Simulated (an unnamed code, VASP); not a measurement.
# Si in VASP and in the unnamed code

INCAR

```
ALGO = Normal ; EDIFF = 1E-7
EDIFFG = -0.002 ; ENCUT = 450
GGA = PS ; GGA_COMPAT = F
IBRION = 2 ; ISIF = 2
ISMEAR = 0 ; LASPH = T
LCHARG = F ; LREAL = F
LWAVE = F ; NELM = 120
NELMIN = 4 ; NSW = 60
PREC = Accurate ; SIGMA = 0.02
```

The input KPOINTS:

```
k-points
0
Gamma
  9 9 9
```

Contents of POSCAR:

```
Si
1.0
    0.0427765645      2.7497787567      2.7497787567
    2.7497787567      0.0427765645      2.7497787567
    2.7497787567      2.7497787567      0.0427765645
Si
2
Direct
    0.0009418234      0.0009418234      0.0009418234
    0.2490581766      0.2490581766      0.2490581766
```

Input for the unnamed code:

```yaml
crystal:
  lattice:
    - [0.0427765645, 2.7497787567, 2.7497787567]
    - [2.7497787567, 0.0427765645, 2.7497787567]
    - [2.7497787567, 2.7497787567, 0.0427765645]
  atoms:
    - { symbol: Si, position: [0.0009418234, 0.0009418234, 0.0009418234] }
    - { symbol: Si, position: [0.2490581766, 0.2490581766, 0.2490581766] }
basis:
  ecutwfc: 600.0
kpoints:
  mp_grid: { grid: [9, 9, 9] }
hamiltonian:
  xc: pbesol
  pseudopotentials: { kind: paw }
scf:
  occupations: { method: gaussian, width: 0.02 }
output:
  forces: true
  stress: true
  eigenvalues: true
relax:
  adjacent_minimum: "off"
  f_tol: 0.002
  max_steps: 40
```

Change from the starting cell: strained cell.

Alike in both runs: task relaxation of the atoms; functional PBEsol; k mesh 9 × 9 × 9; occupations gaussian, width 0.02 eV; no spin polarisation.

|  | VASP | unnamed code |
| --- | --- | --- |
| version | VASP 6.6.1 | unnamed code |
| potentials or method | VASP PAW PBE potentials, release 64 (Si) | scalar-relativistic, plane waves, PAW |
| plane-wave cutoff (eV) | 450 | 600 |
| valence electrons in the cell | 8 | 8 |

VASP gave:

```
gap on the k mesh at the Fermi level, each at its own relaxed structure (eV) : 0.39
```

Question: What did the unnamed code give for the same quantities?

Answer: gap on the k mesh at the Fermi level, each at its own relaxed structure (eV): 0.40.

VASP's potentials were made for PBE, not for PBEsol. The unnamed code's warnings: stress scf threshold loose.

Run times:

- unnamed code: 2.8 s of wall time on 4 threads of an Intel Xeon Platinum 8259CL (Skylake/Cascade Lake), started by `dft run input.yaml --threads 4 --pin off --max-ram 8192MiB --backend cpu --events-out ev --progress --plain --runs-dir out`.

Each time is that of a single run on a shared host, so it is rough. The unnamed code's time covers its whole relaxation, of 2 steps. The unnamed code was a development build.
